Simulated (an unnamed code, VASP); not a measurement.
**TiO: VASP beside the unnamed code**

Contents of POSCAR:

```
TiO
1.0
    2.8514707066     -0.0186689576      0.0252839089
   -1.4419031449      2.5007213170     -0.0140188111
    0.0493645122     -0.0031040501      5.6366670166
Ti O
2 2
Direct
    0.3630438548      0.6707408381      0.2568738809
    0.6864664936      0.3345497843      0.7217019283
    0.0198768609      0.0681682329     -0.0084931828
    0.0579966001      0.0243690062      0.4966656685
```

Contents of INCAR.step1:

```
PREC = Accurate
ENCUT = 520
ISMEAR = 0
SIGMA = 0.1
LREAL = False
LASPH = True
NELM = 80
NBANDS = 26
GGA = PE
ALGO = Normal
EDIFF = 1E-4
LWAVE = True
LCHARG = False
```

File INCAR.step2:

```
PREC = Accurate
ENCUT = 520
EDIFF = 1E-6
ISMEAR = 0
SIGMA = 0.1
LREAL = False
LASPH = True
NELM = 80
ALGO = Normal
ISIF = 2
LWAVE = False
LCHARG = True
METAGGA = R2SCAN
LMIXTAU = True
LELF = True
LVHAR = True
NBANDS = 26
ISTART = 1
```

KPOINTS

```
regular mesh
0
Gamma
  12 12 6
```

Input for the unnamed code:

```yaml
crystal:
  lattice:
    - [2.8514707066, -0.0186689576, 0.0252839089]
    - [-1.4419031449, 2.500721317, -0.0140188111]
    - [0.0493645122, -0.0031040501, 5.6366670166]
  atoms:
    - { symbol: Ti, position: [0.3630438548, 0.6707408381, 0.2568738809] }
    - { symbol: Ti, position: [0.6864664936, 0.3345497843, 0.7217019283] }
    - { symbol: O, position: [0.0198768609, 0.0681682329, -0.0084931828] }
    - { symbol: O, position: [0.0579966001, 0.0243690062, 0.4966656685] }
basis:
  ecutwfc: 500
kpoints:
  mp_grid: { grid: [12, 12, 6] }
hamiltonian:
  xc: r2scan
scf:
  occupations: { method: gaussian, width: 0.1 }
output:
  forces: true
  stress: true
  eigenvalues: true
```

Change from the starting cell: all atoms moved at random (sigma 0.07 Å), cell strained at random (1 %).

Alike in both runs: task single point; functional r2SCAN; k mesh 12 × 12 × 6; occupations gaussian, width 0.1 eV; no spin polarisation.

|  | VASP | unnamed code |
| --- | --- | --- |
| version | VASP 6.6.1 | unnamed code |
| potentials or method | VASP PAW PBE potentials, release 64 (Ti_sv, O), cutoff 520 eV | scalar-relativistic, plane waves, PAW |
| valence electrons in the cell | 36 | 36 |

The unnamed code gave:

| Quantity | Value |
| --- | --- |
| gap on the k mesh at the Fermi level (eV) | none |
| pressure (GPa) | -5.6 |
| traceless stress, the component that is largest in VASP (GPa) | 2.11 |
| rms of the force components (eV/Å) | 1.169 |

Q: What did VASP give for the same quantities?

A: gap on the k mesh at the Fermi level (eV): none; pressure (GPa): -4.1; traceless stress, the component that is largest in VASP (GPa): 1.99; rms of the force components (eV/Å): 1.187.

VASP's potentials were made for PBE, not for r2SCAN. Atom by atom the forces differ by 0.019 eV/Å (rms over components). A gap of «none» marks a metal or a gap that the smearing closes. With one functional, cell and mesh, what is left measures potentials, basis and numerics.

Time and hardware:

- unnamed code: 88 s of wall time on 1 thread of an Arm Neoverse V2, started by `dft run input.yaml --threads 1 --pin off --max-ram 2560MiB --backend cpu --events-out ev --progress --plain --runs-dir out`.

Each time is that of a single run on a shared host, so it is rough. A time includes anything else that the run computed. The unnamed code was a development build. These times show the scale of the cost.
